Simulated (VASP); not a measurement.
# BaTiO3 in VASP: further runs

BaTiO3 is run at these levels: r2SCAN+U; tasks: single point, relaxation of cell and atoms.

Program: VASP 6.6.1. These are calculated values, not measurements. Logs are shortened: lines on timing, memory, paths and dates and some standing lists are left out, and cuts for length are marked.

### 1 The cell of the first run

The typed cell holds 10 atoms: a = 3.957 Å, b = 3.976 Å, c = 7.952 Å, α = 89.94°, β = 90.00°, γ = 90.00°.

### 2 Single point, r2SCAN+U

POSCAR

```
BaTiO3
1.0
   -3.9568294186      0.0000000000      0.0000000000
    0.0000000000     -2.8097527742      2.8127830887
    0.0000000000      5.6197744029      5.6258342524
Ba Ti O
2 2 6
Direct
    0.0000000000      0.0033869682      0.0017057190
    0.0000000000      0.0033869682      0.5017057190
    0.5000000000      0.5120182923      0.2560452057
    0.5000000000      0.5120182923      0.7560452057
    0.0000000000      0.4951721283      0.2475883931
    0.0000000000      0.4951721283      0.7475883931
    0.5000000000      0.9905588171      0.2478435794
    0.5000000000      0.9905588171      0.7478435794
    0.5000000000      0.4957437941      0.4952571028
    0.5000000000      0.4957437941      0.9952571028
```

INCAR.step1

```
SYSTEM = BaTiO3
PREC     = Accurate       ! precision mode
ENCUT    = 520            ! plane-wave cutoff, eV
ISMEAR   = -1             ! smearing method
SIGMA    = 0.1            ! smearing width, eV
LREAL    = .False.        ! projectors in reciprocal space
LASPH    = .True.         ! aspherical terms in the spheres
NELM     = 150            ! most SCF steps
LMAXMIX  = 4              ! l up to which the mixer works
LDAU     = .True.         ! DFT+U
LDAUTYPE = 1            
LDAUL    = -1 2 -1        ! shell
LDAUU    = 0 2.48 0       ! U, eV
LDAUJ    = 0 0.88 0     
NBANDS   = 51             ! bands
GGA      = PE             ! functional
ALGO     = Normal         ! electronic algorithm
EDIFF    = 1E-4           ! SCF threshold, eV
LWAVE    = .True.         ! write WAVECAR
LCHARG   = .False.        ! write CHGCAR
KPAR     = 4
```

INCAR.step2

```
SYSTEM = BaTiO3
PREC     = Accurate       ! precision mode
ENCUT    = 520            ! plane-wave cutoff, eV
EDIFF    = 1E-6           ! SCF threshold, eV
ISMEAR   = -1             ! smearing method
SIGMA    = 0.1            ! smearing width, eV
LREAL    = .False.        ! projectors in reciprocal space
LASPH    = .True.         ! aspherical terms in the spheres
NELM     = 150            ! most SCF steps
ALGO     = Normal         ! electronic algorithm
ISIF     = 2              ! what is computed and relaxed
LWAVE    = .False.        ! write WAVECAR
LCHARG   = .True.         ! write CHGCAR
LMAXMIX  = 4              ! l up to which the mixer works
LDAU     = .True.         ! DFT+U
LDAUTYPE = 1            
LDAUL    = -1 2 -1        ! shell
LDAUU    = 0 2.48 0       ! U, eV
LDAUJ    = 0 0.88 0     
LDAUPRINT= 1            
METAGGA  = R2SCAN         ! meta-GGA
LMIXTAU  = .True.       
LVHAR    = .True.       
NBANDS   = 51             ! bands
ISTART   = 1            
KPAR     = 4
```

KPOINTS

```
Automatic mesh
0
Gamma
  6 6 4
  0 0 0
```

Potentials or basis: VASP PAW PBE potentials, release 64 (Ba_sv, Ti_sv, O).

Started as:

```sh
> cat potpaw_PBE.64/Ba_sv/POTCAR potpaw_PBE.64/Ti_sv/POTCAR potpaw_PBE.64/O/POTCAR > POTCAR
> cp INCAR.step1 INCAR
> mpirun -np 4 vasp_std > vasp.out
> cp INCAR.step2 INCAR
> mpirun -np 4 vasp_std > vasp.out
```

OUTCAR:

```text
SYSTEM = BaTiO3
   PREC = Accurate
   ENCUT = 520
   EDIFF = 1E-6
   ISMEAR = -1
   LREAL = .False.
   LASPH = .True.
   NELM = 150
   ISIF = 2
   METAGGA = R2SCAN
   ISTART = 1

 ion  position               nearest neighbor table
   1  0.000  0.003  0.002-   5 2.77   7 2.78   7 2.78  10 2.78  10 2.78   5 2.81   6 2.81  10 2.83
                            10 2.83   8 2.83   8 2.83   6 2.86   4 3.40   4 3.40   4 3.44   4 3.44
   2  0.000  0.003  0.502-   6 2.77   8 2.78   8 2.78   9 2.78   9 2.78   6 2.81   5 2.81   9 2.83
                             9 2.83   7 2.83   7 2.83   5 2.86   3 3.40   3 3.40   3 3.44   3 3.44
   3  0.500  0.512  0.256-   9 1.90   7 1.90   5 1.98   5 1.98   7 2.07  10 2.07   2 3.40   2 3.40
                             2 3.44   2 3.44   1 3.44   1 3.44   1 3.48   1 3.48
   4  0.500  0.512  0.756-  10 1.90   8 1.90   6 1.98   6 1.98   8 2.07   9 2.07   1 3.40   1 3.40
                             1 3.44   1 3.44   2 3.44   2 3.44   2 3.48   2 3.48
   5  0.000  0.495  0.248-   3 1.98   3 1.98   1 2.77   1 2.81   2 2.81   2 2.86
   6  0.000  0.495  0.748-   4 1.98   4 1.98   2 2.77   2 2.81   1 2.81   1 2.86
   7  0.500  0.991  0.248-   3 1.90   3 2.07   1 2.78   1 2.78   2 2.83   2 2.83
   8  0.500  0.991  0.748-   4 1.90   4 2.07   2 2.78   2 2.78   1 2.83   1 2.83
   9  0.500  0.496  0.495-   3 1.90   4 2.07   2 2.78   2 2.78   2 2.83   2 2.83
  10  0.500  0.496  0.995-   4 1.90   3 2.07   1 2.78   1 2.78   1 2.83   1 2.83
[... 9 lines left out ...]
 A1 = (   0.0000000000,  -2.8097527742,   2.8127830887)
 A2 = (  -3.9568294186,   0.0000000000,   0.0000000000)
 A3 = (   0.0000000000,  -5.6197744029,  -5.6258342524)

Analysis of symmetry for initial positions (statically):
=====================================================================
 Subroutine PRICEL returns following result:

  LATTYP: Found a simple monoclinic cell.
 ALAT       =     3.9757338135
 B/A-ratio  =     0.9952450552
 C/A-ratio  =     1.0000477479
 COS(beta)  =    -0.0010778220

  Lattice vectors:

 A1 = (   0.0000000000,  -2.8097527742,   2.8127830887)
 A2 = (  -3.9568294186,   0.0000000000,   0.0000000000)
 A3 = (   0.0000000000,  -2.8098872015,  -2.8129171262)

   2 primitive cells build up your supercell.

 Routine SETGRP: Setting up the symmetry group for a
 simple monoclinic supercell.

 Subroutine GETGRP returns: Found  2 space group operations
 (whereof  2 operations were pure point group operations)
 out of a pool of  4 trial point group operations.

The static configuration has the point symmetry C_1h.

Analysis of symmetry for dynamics (positions and initial velocities):
=====================================================================
 Subroutine PRICEL returns following result:

  LATTYP: Found a simple monoclinic cell.
 ALAT       =     3.9757338135
 B/A-ratio  =     0.9952450552
 C/A-ratio  =     1.0000477479
 COS(beta)  =    -0.0010778220

  Lattice vectors:

 A1 = (   0.0000000000,  -2.8097527742,   2.8127830887)
 A2 = (  -3.9568294186,   0.0000000000,   0.0000000000)
 A3 = (   0.0000000000,  -2.8098872015,  -2.8129171262)

   2 primitive cells build up your supercell.

 Routine SETGRP: Setting up the symmetry group for a
 simple monoclinic supercell.

 Subroutine GETGRP returns: Found  2 space group operations
 (whereof  2 operations were pure point group operations)
 out of a pool of  4 trial point group operations.

The dynamic configuration has the point symmetry C_1h.

 Subroutine INISYM returns: Found  2 space group operations
 (whereof  2 operations are pure point group operations),
 and found     2 'primitive' translations

----------------------------------------------------------------------------------------

                                     Primitive cell

  volume of cell :      62.5464
[... 136 lines left out ...]

atom =   3  type =  2  l = 2

 onsite density matrix

spin component  1

  0.1098 -0.0000 -0.0000  0.0000 -0.0000
 -0.0000  0.2489  0.0000 -0.0000 -0.0000
 -0.0000  0.0000  0.1433  0.0000 -0.0564
  0.0000 -0.0000  0.0000  0.1098  0.0000
 -0.0000 -0.0000 -0.0564  0.0000  0.2152

spin component  2

  0.1098 -0.0000 -0.0000  0.0000 -0.0000
 -0.0000  0.2489  0.0000 -0.0000 -0.0000
 -0.0000  0.0000  0.1433  0.0000 -0.0564
  0.0000 -0.0000  0.0000  0.1098  0.0000
 -0.0000 -0.0000 -0.0564  0.0000  0.2152

 occupancies and eigenvectors

  o =  0.1098  v = -0.1533 -0.0000  0.0000  0.9882  0.0000  0.0000  0.0000  0.0000  0.0000  0.0000      0.0000  0.0000  0.0000  0.0000  0.0000  0.0000  0.0000  0.0000  0.0000  0.0000
  o =  0.1098  v =  0.0000  0.0000  0.0000  0.0000  0.0000 -0.1533 -0.0000  0.0000  0.9882  0.0000      0.0000  0.0000  0.0000  0.0000  0.0000  0.0000  0.0000  0.0000  0.0000  0.0000
  o =  0.1098  v =  0.0000  0.0000  0.0000  0.0000  0.0000  0.9882 -0.0000  0.0000  0.1533  0.0000      0.0000  0.0000  0.0000  0.0000  0.0000  0.0000  0.0000  0.0000  0.0000  0.0000
[... 7 lines left out ...]

atom =   4  type =  2  l = 2

 onsite density matrix

spin component  1

  0.1098 -0.0000 -0.0000  0.0000 -0.0000
 -0.0000  0.2489  0.0000 -0.0000 -0.0000
 -0.0000  0.0000  0.1433  0.0000 -0.0564
  0.0000 -0.0000  0.0000  0.1098  0.0000
 -0.0000 -0.0000 -0.0564  0.0000  0.2152

spin component  2

  0.1098 -0.0000 -0.0000  0.0000 -0.0000
 -0.0000  0.2489  0.0000 -0.0000 -0.0000
 -0.0000  0.0000  0.1433  0.0000 -0.0564
  0.0000 -0.0000  0.0000  0.1098  0.0000
 -0.0000 -0.0000 -0.0564  0.0000  0.2152

 occupancies and eigenvectors

  o =  0.1098  v = -0.1533 -0.0000  0.0000  0.9882  0.0000  0.0000  0.0000  0.0000  0.0000  0.0000      0.0000  0.0000  0.0000  0.0000  0.0000  0.0000  0.0000  0.0000  0.0000  0.0000
  o =  0.1098  v =  0.0000  0.0000  0.0000  0.0000  0.0000 -0.1533 -0.0000  0.0000  0.9882  0.0000      0.0000  0.0000  0.0000  0.0000  0.0000  0.0000  0.0000  0.0000  0.0000  0.0000
  o =  0.1098  v =  0.0000  0.0000  0.0000  0.0000  0.0000  0.9882 -0.0000  0.0000  0.1533  0.0000      0.0000  0.0000  0.0000  0.0000  0.0000  0.0000  0.0000  0.0000  0.0000  0.0000
  o =  0.1098  v =  0.9882 -0.0000  0.0000  0.1533  0.0000  0.0000  0.0000  0.0000  0.0000  0.0000      0.0000  0.0000  0.0000  0.0000  0.0000  0.0000  0.0000  0.0000  0.0000  0.0000
  o =  0.1123  v =  0.0000 -0.0001  0.8768 -0.0000  0.4808  0.0000  0.0000  0.0000  0.0000  0.0000      0.0000  0.0000  0.0000  0.0000  0.0000  0.0000  0.0000  0.0000  0.0000  0.0000
  o =  0.1123  v =  0.0000  0.0000  0.0000  0.0000  0.0000  0.0000 -0.0001  0.8768 -0.0000  0.4808      0.0000  0.0000  0.0000  0.0000  0.0000  0.0000  0.0000  0.0000  0.0000  0.0000
  o =  0.2462  v =  0.0000  0.0127 -0.4807  0.0000  0.8768  0.0000  0.0000  0.0000  0.0000  0.0000      0.0000  0.0000  0.0000  0.0000  0.0000  0.0000  0.0000  0.0000  0.0000  0.0000
  o =  0.2462  v =  0.0000  0.0000  0.0000  0.0000  0.0000  0.0000  0.0127 -0.4807  0.0000  0.8768      0.0000  0.0000  0.0000  0.0000  0.0000  0.0000  0.0000  0.0000  0.0000  0.0000
  o =  0.2489  v =  0.0000  0.0000  0.0000  0.0000  0.0000  0.0000  0.9999  0.0062  0.0000 -0.0111      0.0000  0.0000  0.0000  0.0000  0.0000  0.0000  0.0000  0.0000  0.0000  0.0000
  o =  0.2489  v =  0.0000  0.9999  0.0062  0.0000 -0.0111  0.0000  0.0000  0.0000  0.0000  0.0000      0.0000  0.0000  0.0000  0.0000  0.0000  0.0000  0.0000  0.0000  0.0000  0.0000

 number of electron      79.9999994 magnetization

 Free energy of the ion-electron system (eV)
  ---------------------------------------------------
  ext. energy  EPLUGINS =         0.00000000
  ---------------------------------------------------
  free energy    TOTEN  =      -146.24172681 eV

  energy without entropy =     -146.24172521  energy(sigma->0) =     -146.24172601

 E-fermi :   5.0976     XC(G=0): -12.0580

 val. band max:        3.7764592097   @ k =   0.5000   0.5000  -0.0000
 cond. band min:       6.3238806499   @ k =   0.0000   0.0000   0.0000
 fundamental gap:      2.5474214402
 Fermi energy:         5.0976005357

 k-point     1 :       0.0000    0.0000    0.0000
  band No.  band energies     occupation
      1     -55.3043      2.00000
      2     -55.3030      2.00000
      3     -30.5378      2.00000
      4     -30.4771      2.00000
      5     -30.4758      2.00000
      6     -30.4741      2.00000
[... 1285 lines left out ...]
     50      11.8794      0.00000
     51      12.0412      0.00000

 [... further k-points ...]

------------------------ aborting loop because EDIFF is reached ----------------------------------------

  FORCE on cell =-STRESS in cart. coord.  units (eV):
  Direction    XX          YY          ZZ          XY          YZ          ZX
  --------------------------------------------------------------------------------------
  -------------------------------------------------------------------------------------
  Total        6.2064065      6.3440309      6.3251442      0.0000000      0.0005810      0.0000000
  in kB       79.4910793     81.2537602     81.0118605      0.0000000      0.0074414      0.0000000
  external PRESSURE =      80.5855667 kB  Pullay stress =       0.0000000 kB

 VOLUME and BASIS-vectors are now :
 -----------------------------------------------------------------------------
  energy-cutoff  :      520.00
  volume of cell :      125.09
      direct lattice vectors                 reciprocal lattice vectors
    -3.956829419  0.000000000  0.000000000    -0.252727599  0.000000000  0.000000000
     0.000000000 -2.809752774  2.812783089     0.000000000 -0.177951582  0.177759902
     0.000000000  5.619774403  5.625834252     0.000000000  0.088971551  0.088875699

 POSITION                                       TOTAL-FORCE (eV/Angst)
 -----------------------------------------------------------------------------------
      0.00000      0.00007      0.01912         0.000000      0.000011     -0.016977
      0.00000      2.80996      2.83204         0.000000      0.000011     -0.016977
     -1.97841      0.00027      2.88066        -0.000000     -0.000135     -0.255964
     -1.97841      2.81016      5.69358        -0.000000     -0.000135     -0.255964
      0.00000      0.00008      2.78570         0.000000     -0.000196      0.011537
      0.00000      2.80997      5.59862         0.000000     -0.000196      0.011537
     -1.97841     -1.39040      4.18055         0.000000     -0.120993      0.130461
     -1.97841      1.41949      6.99347         0.000000     -0.120993      0.130461
     -1.97841      1.39032      4.18065        -0.000000      0.121312      0.130943
     -1.97841      4.20020      6.99357        -0.000000      0.121312      0.130943
 -----------------------------------------------------------------------------------
    total drift:                               -0.000000      0.000030      0.002494

  FREE ENERGIE OF THE ION-ELECTRON SYSTEM (eV)
  ---------------------------------------------------
  free  energy   TOTEN  =      -146.2417268102 eV

  energy  without entropy=     -146.2417252092  energy(sigma->0) =     -146.24172601
```

It took 9.6 min on 4 MPI ranks of Intel Xeon 6975P-C (Granite Rapids), shared host; peak memory 0.44 GiB.

What came out:

| Quantity | Value |
| --- | --- |
| Free energy | -146.2417 eV |
| Pressure | 8.1 GPa |
| Largest force | 0.256 eV/Å |
| Band gap on the k mesh | 2.55 eV |

Forces on the atoms (eV/Å):
```
Ba   0.000  0.000 -0.017
Ba   0.000  0.000 -0.017
Ti   0.000  0.000 -0.256
Ti   0.000  0.000 -0.256
O    0.000  0.000  0.012
O    0.000  0.000  0.012
O    0.000 -0.121  0.130
O    0.000 -0.121  0.130
O    0.000  0.121  0.131
O    0.000  0.121  0.131
```

Stress tensor (GPa, compression positive):
```
7.95 0.00 0.00
0.00 8.13 0.00
0.00 0.00 8.10
```

Levels at points of the mesh, in eV from the valence-band top:
```csv
k point,band 37,band 38,band 39,band 40,band 41,band 42,band 43,band 44
"(0.00, 0.00, 0.00)",-0.80,-0.28,-0.26,-0.24,2.55,2.60,2.65,2.73
"(0.50, 0.00, 0.00)",-0.90,-0.89,-0.88,-0.09,2.81,4.24,4.29,4.30
"(0.00, 0.50, 0.00)",-0.87,-0.84,-0.80,-0.15,2.74,4.26,4.28,4.28
"(0.50, 0.50, 0.00)",-0.09,-0.06,-0.01,0.00,4.29,4.30,4.73,4.95
"(0.00, 0.00, 0.50)",-0.57,-0.57,-0.53,-0.53,2.65,2.65,3.48,3.48
"(0.50, 0.00, 0.50)",-1.14,-1.14,-0.51,-0.51,3.55,3.55,4.28,4.28
"(0.00, 0.50, 0.50)",-1.16,-1.16,-0.56,-0.56,3.55,3.55,4.27,4.27
"(0.50, 0.50, 0.50)",-0.55,-0.55,-0.05,-0.05,4.59,4.59,4.60,4.60
```

Eigenvalues of the final occupation matrices:
```csv
site,spin,trace,eigenvalues
site 3 d,1,0.83,0.11 0.11 0.11 0.25 0.25
site 3 d,2,0.83,0.11 0.11 0.11 0.25 0.25
site 4 d,1,0.83,0.11 0.11 0.11 0.25 0.25
site 4 d,2,0.83,0.11 0.11 0.11 0.25 0.25
```

Caveat: the cell stands under pressure; the PAW data sets were made with another functional, which shifts forces and pressure a little; spin-orbit coupling is left out, which moves the levels of the heavy elements. A k mesh can miss the band edges.

### 3 Relaxation of cell and atoms, r2SCAN+U, target pressure 5 GPa, at which the enthalpy is minimised

This run uses another cell than the first one, of 12.73 Å³/atom.

POSCAR

```
BaTiO3
1.0
   -3.9708331000      0.0000000000      0.0000000000
    0.0000000000     -2.8264600200      2.8346796600
    0.0000000000      5.6529200500      5.6693593300
Ba Ti O
2 2 6
Direct
    0.0000000000      0.0000000000      0.0000000000
    0.0000000000      0.0000000000      0.5000000000
    0.5000000000      0.5124000000      0.2562000000
    0.5000000000      0.5124000000      0.7562000000
    0.0000000000      0.4874000000      0.2437000000
    0.0000000000      0.4874000000      0.7437000000
    0.5000000000      0.9918400000      0.2526200000
    0.5000000000      0.9918400000      0.7526200000
    0.5000000000      0.5052400000      0.4959200000
    0.5000000000      0.5052400000      0.9959200000
```

INCAR.step1

```
PREC = Accurate
ENCUT = 600
ISMEAR = -1
SIGMA = 0.1
LREAL = F
LASPH = T
NELM = 150
LMAXMIX = 4
LDAU = T
LDAUTYPE = 1
LDAUL = -1 2 -1
LDAUU = 0 2.48 0
LDAUJ = 0 0.88 0
GGA = PE
ALGO = Normal
EDIFF = 1E-4
LWAVE = T
LCHARG = F
KPAR = 4
```

INCAR.step2

```
PREC = Accurate
ENCUT = 600
EDIFF = 1E-6
ISMEAR = -1
SIGMA = 0.1
LREAL = F
LASPH = T
NELM = 150
ALGO = Normal
ISIF = 3
LWAVE = F
LCHARG = F
LMAXMIX = 4
LDAU = T
LDAUTYPE = 1
LDAUL = -1 2 -1
LDAUU = 0 2.48 0
LDAUJ = 0 0.88 0
LDAUPRINT = 1
METAGGA = R2SCAN
LMIXTAU = T
IBRION = 2
NSW = 80
EDIFFG = -0.03
PSTRESS = 50.0
ISTART = 1
KPAR = 4
```

KPOINTS

```
regular mesh
0
Gamma
  6 6 4
```

Potentials or basis: VASP PAW PBE potentials, release 64 (Ba_sv, Ti_sv, O).

Started as:

```sh
> cat potpaw_PBE.64/Ba_sv/POTCAR potpaw_PBE.64/Ti_sv/POTCAR potpaw_PBE.64/O/POTCAR > POTCAR
> cp INCAR.step1 INCAR
> mpirun -np 4 vasp_std > vasp.out
> cp INCAR.step2 INCAR
> mpirun -np 4 vasp_std > vasp.out
```

Wall time 49 min (4 MPI ranks of Intel Xeon 6975P-C (Granite Rapids), shared host); peak memory 0.53 GiB.

The run converged. Its results:

| Item | Value |
| --- | --- |
| Free energy | -146.3280 eV |
| Relaxed volume | 12.62 Å³/atom |
| Relaxed cell | a = 3.979 Å, b = 3.983 Å, c = 7.966 Å, α = 89.97°, β = 90.00°, γ = 90.00° |
| Space group after relaxing (to 0.1 Å) | Pm-3m (No. 221) |
| Energy change on relaxing (the run minimises the enthalpy) | -1.1 meV/atom |
| Ionic steps | 14 |
| Pressure after relaxing | 5.0 GPa |
| Largest force after relaxing | 0.015 eV/Å |
| Band gap on the k mesh | 2.39 eV |

Forces on the atoms (eV/Å):
```
Ba   0.000  0.000  0.003
Ba   0.000  0.000  0.003
Ti   0.000  0.000 -0.015
Ti   0.000  0.000 -0.015
O    0.000  0.000 -0.007
O    0.000  0.000 -0.007
O    0.000 -0.008  0.010
O    0.000 -0.008  0.010
O    0.000  0.008  0.010
O    0.000  0.008  0.010
```

Stress tensor (GPa, compression positive):
```
5.16 0.00 0.00
0.00 5.05 0.00
0.00 0.00 4.92
```

The path:
| step | energy change (eV) | largest force (eV/Å) | pressure (GPa) | volume (Å³) |
| --- | --- | --- | --- | --- |
| 1 | 0.0000 | 0.2681 | 4.32 | 127.26 |
| 2 | 0.0123 | 0.2045 | 5.70 | 126.26 |
| 3 | 0.0310 | 0.1607 | 6.75 | 125.54 |
| 4 | 0.0075 | 0.1226 | 5.93 | 125.98 |
| 5 | -0.0155 | 0.1356 | 4.83 | 126.58 |
| 6 | -0.0142 | 0.1306 | 4.91 | 126.53 |
| 7 | -0.0153 | 0.1080 | 4.92 | 126.52 |
| 8 | -0.0156 | 0.0557 | 4.94 | 126.47 |
| 9 | -0.0143 | 0.0347 | 5.01 | 126.41 |
| 10 | -0.0106 | 0.0551 | 5.17 | 126.27 |
| 11 | -0.0168 | 0.0455 | 4.84 | 126.46 |
| 12 | -0.0179 | 0.0447 | 4.79 | 126.49 |
| 13 | -0.0164 | 0.0363 | 4.84 | 126.43 |
| 14 | -0.0115 | 0.0155 | 5.04 | 126.25 |

Final structure:
```
CELL_PARAMETERS angstrom
-3.97884 0.00000 0.00000
0.00000 -2.81570 2.81725
0.00000 5.63142 5.63453
ATOMIC_POSITIONS crystal
Ba 0.00000 0.00027 0.00015
Ba 0.00000 0.00027 0.50015
Ti 0.50000 0.50264 0.25137
Ti 0.50000 0.50264 0.75137
O 0.00000 0.49855 0.24927
O 0.00000 0.49855 0.74927
O 0.50000 0.99711 0.24913
O 0.50000 0.99711 0.74913
O 0.50000 0.49831 0.49853
O 0.50000 0.49831 0.99853
```

Levels at points of the mesh, in eV from the valence-band top:
```tsv
k point	band 38	band 39	band 40	band 41	band 42	band 43
(0.00, 0.00, 0.00)	-0.17	-0.16	-0.16	2.39	2.39	2.39
(0.50, 0.00, 0.00)	-0.79	-0.78	-0.09	2.56	4.13	4.14
(0.00, 0.50, 0.00)	-0.78	-0.78	-0.10	2.56	4.13	4.13
(0.50, 0.50, 0.00)	-0.01	0.00	0.00	4.14	4.15	4.60
(0.00, 0.00, 0.50)	-0.50	-0.50	-0.50	2.47	2.47	3.33
(0.50, 0.00, 0.50)	-1.15	-0.51	-0.51	3.40	3.40	4.14
(0.00, 0.50, 0.50)	-1.16	-0.51	-0.51	3.40	3.40	4.13
(0.50, 0.50, 0.50)	-0.54	-0.05	-0.05	4.46	4.46	4.47
```

Eigenvalues of the final occupation matrices:
| site | spin | trace | eigenvalues |
| --- | --- | --- | --- |
| site 3 d | 1 | 0.81 | 0.11 0.11 0.11 0.24 0.24 |
| site 3 d | 2 | 0.81 | 0.11 0.11 0.11 0.24 0.24 |
| site 4 d | 1 | 0.81 | 0.11 0.11 0.11 0.24 0.24 |
| site 4 d | 2 | 0.81 | 0.11 0.11 0.11 0.24 0.24 |

Caveat: the cell is relaxed towards a set pressure, so the run minimises the enthalpy, not the energy; the PAW data sets were made with another functional, which shifts forces and pressure a little; spin-orbit coupling is left out, which moves the levels of the heavy elements. A k mesh can miss the band edges.
